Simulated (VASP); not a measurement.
Set up this calculation in VASP 6.6.1, as the native input.

```yaml
Task: electric field gradients
Functional: PBE
Potentials_or_basis: VASP PAW PBE potentials, release 64 (Zn)
Cutoff: 520 eV
k_mesh: 11 × 11 × 11
Occupations: fermi-dirac, width 0.05 eV
Spin: no spin polarisation
Dipole_correction: no
Further_INCAR_settings: ALGO = Normal; EDIFF = 1e-08; NBANDS = 19
```

The structure of Zn lies in POSCAR:

```
Zn
1.0
    0.0000000000      2.9329409068      2.9329409068
    2.9329409068      0.0000000000      2.9329409068
    2.9329409068      2.9329409068      0.0000000000
Zn
2
Direct
    0.0000000000      0.0000000000      0.0000000000
    0.2500000000      0.2500000000      0.2500000000
```

This cell differs from its parent crystal: volume scaled by 1.025.

One way to write it, as run:

INCAR

```
PREC = Accurate
ENCUT = 520
EDIFF = 1E-8
ISMEAR = -1
SIGMA = 0.05
LREAL = False
LASPH = True
NELM = 80
ALGO = Normal
ISIF = 2
LWAVE = False
LCHARG = False
GGA = PE
LEFG = True
NBANDS = 19
```

KPOINTS

```
regular mesh
0
Gamma
  11 11 11
```

Potentials or basis: VASP PAW PBE potentials, release 64 (Zn).

Run with:

```console
$ cat potpaw_PBE.64/Zn/POTCAR > POTCAR
$ mpirun -np 1 vasp_std > vasp.out
```

It gave:

```json
{"Pressure": "-0.5 GPa", "Band gap on the k mesh": "zero (band 12 reaches 5.29 eV, above the bottom of band 13 at -0.40 eV)"}
```

Caveat: without QUAD_EFG the Cq values of the log hold for a quadrupole moment of 1 mb, not for the nuclei.

Run time: 39 s on 1 thread of Intel(R) Xeon(R) Platinum 8488C (Sapphire Rapids), on a shared host, peak memory 0.19 GiB.
